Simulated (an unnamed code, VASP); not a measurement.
# Two plane-wave programs on Li2WN2

```xyz
5
Lattice="-1.8387 1.8387 4.3006 1.8387 -1.8387 4.3006 1.8387 1.8387 -4.3006" Properties=species:S:1:pos:R:3 pbc="T T T"
Li    0.0000    0.0000    3.2048
Li    0.0000    0.0000    5.3965
W     0.0000    0.0000    0.0000
N     0.0000    1.8387    2.1503
N     1.8387    0.0000    2.1503
```

Change from the starting cell: species swapped into the ErSi2Os2 type (I4/mmm, No. 139).

Alike in both runs: task relaxation of cell and atoms; functional PBE; k mesh 6 × 6 × 6; occupations gaussian, width 0.1 eV; collinear spin.

```csv
,VASP,unnamed code
version,VASP 6.6.1,unnamed code
potentials or method,"VASP PAW PBE potentials, release 64 (Li_sv, W_sv, N)","scalar-relativistic, plane waves, PAW"
plane-wave cutoff (eV),600,420
valence electrons in the cell,30,30
```

|  | VASP | unnamed code | unnamed code less VASP |
| --- | --- | --- | --- |
| gap on the k mesh at the Fermi level, each at its own relaxed structure (eV) | none | none | - |
| relaxed volume (Å³/atom) | 8.25 | 8.24 | -0.012 |
| relaxed length of the cell vector where the two differ most in proportion (Å) | 4.039 | 4.037 | -0.0025 |

A gap of «none» marks a metal or a gap that the smearing closes. The unnamed code's warnings: no starting moments.

The k mesh is coarse, so the values compare programs but aren't converged. Neither program's run includes spin-orbit coupling. Noted on VASP's run: the cutoff is under 1.25 times that of the potentials, so the pressure is a little rough; the volume moved by over 15 %.

Run times:

|  | VASP | unnamed code |
| --- | --- | --- |
| wall time | not given | 63 s |
| run on | 1 core | 1 thread |
| processor | Intel Xeon 6975P-C (Granite Rapids) | Arm Neoverse V2 |
| launch command | `mpirun -np 1 vasp_std > vasp.out` | `dft run input.yaml --threads 1 --pin off --max-ram 2048MiB --backend cpu --events-out ev --progress --plain --runs-dir out` |

Each run was timed once on a host shared with other jobs, which can slow it. The unnamed code's time covers its whole relaxation, of 11 steps. The unnamed code was a development build. These times show the scale of the cost.
